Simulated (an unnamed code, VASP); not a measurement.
# One calculation of CuSiBi, two programs

```xyz
6
Lattice="4.0214 0.0000 0.0000 -2.0107 3.4826 0.0000 0.0000 0.0000 8.3126" Properties=species:S:1:pos:R:3 pbc="T T T"
Bi    0.0000    0.0000    0.0000
Bi    0.0000    0.0000    4.1563
Si    2.0107    1.1609    2.0781
Si    0.0000    2.3217    6.2345
Cu    0.0000    2.3217    2.0783
Cu    2.0107    1.1609    6.2343
```

Alike in both runs: functional PBEsol; k mesh 9 × 9 × 4; occupations gaussian, width 0.05 eV; no spin polarisation.

The unnamed code relaxed the structure, and its values are those at the end. VASP's run is a single point on that final structure, the one shown.

```csv
,VASP,unnamed code
version,VASP 6.6.1,unnamed code
potentials or method,"VASP PAW PBE potentials, release 64 (Bi_d, Si, Cu)","scalar-relativistic, plane waves, PAW"
plane-wave cutoff (eV),520,420
valence electrons in the cell,60,76
```

VASP gave:

| Property | Result |
| --- | --- |
| gap on the k mesh at the Fermi level (eV) | none |
| pressure (GPa) | 0.1 |

Problem. Estimate the unnamed code's values.

Solution. gap on the k mesh at the Fermi level (eV): none; pressure (GPa): 0.0.

VASP's potentials were made for PBE, not for PBEsol. A gap of «none» marks a metal or a gap that the smearing closes. VASP's potentials hold 60 valence electrons a cell and the unnamed code's 76, so a difference there can come from the potentials and not from the codes.

Neither program's run includes spin-orbit coupling.

How long it took:

- unnamed code: 6.9 s of wall time on 8 threads of an Arm Neoverse V2, started by `dft run input.yaml --threads 8 --pin off --max-ram 14336MiB --backend cpu --events-out ev --progress --plain --runs-dir out`.

Each time is that of a single run on a shared host, so it is rough. The unnamed code's time covers its whole relaxation, of 4 steps. The unnamed code was a development build.
